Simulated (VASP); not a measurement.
Crystal: SmTi.

```
Sm Ti
1.0
     3.83947    0.00000    0.00000
     0.00000    3.83947    0.00000
     0.00000    0.00000    3.83947
Sm Ti
1 1
Direct
  0.00000 0.00000 0.00000
  0.50000 0.50000 0.50000
```

Base run:

```yaml
Program: VASP 6.6.1
Functional: PBE
Potentials_or_basis: VASP PAW PBE potentials, release 64 (Sm, Ti_sv)
Cutoff: 600 eV
k_mesh: 5 × 5 × 5
Occupations: fermi-dirac, width 0.1 eV
Spin: collinear spin, ferromagnetic start
Starting_moments: "[6.1, 2.2] μB"
Hubbard_terms: Sm f U = 4.89 eV, Ti d U = 1.92 eV
```

Its results: pressure -0.3 GPa; net moment 8.51 μB per cell; site moments Sm +5.58; Ti +1.54 μB.

Question: The run is repeated on the same cell with these changes: occupations from fermi-dirac, width 0.1 eV to tetrahedron. What comes out?

Answer: Pressure -0.7 GPa; net moment 8.31 μB per cell; site moments Sm +5.55; Ti +1.48 μB.

Caveats: the magnetic or orbital state may not be the lowest; tetrahedron occupations give inexact forces and stress in metals (at least some runs).

Timing: of two timed runs behind this (PBE+U single point; inputs of 2 atoms), the shorter took 2.4 min of wall time and the longer 7.6 min, on one MPI rank of Intel Xeon (Emerald Rapids). Launch command: `mpirun -np 1 vasp_std > vasp.out`. The hosts were shared with other jobs.
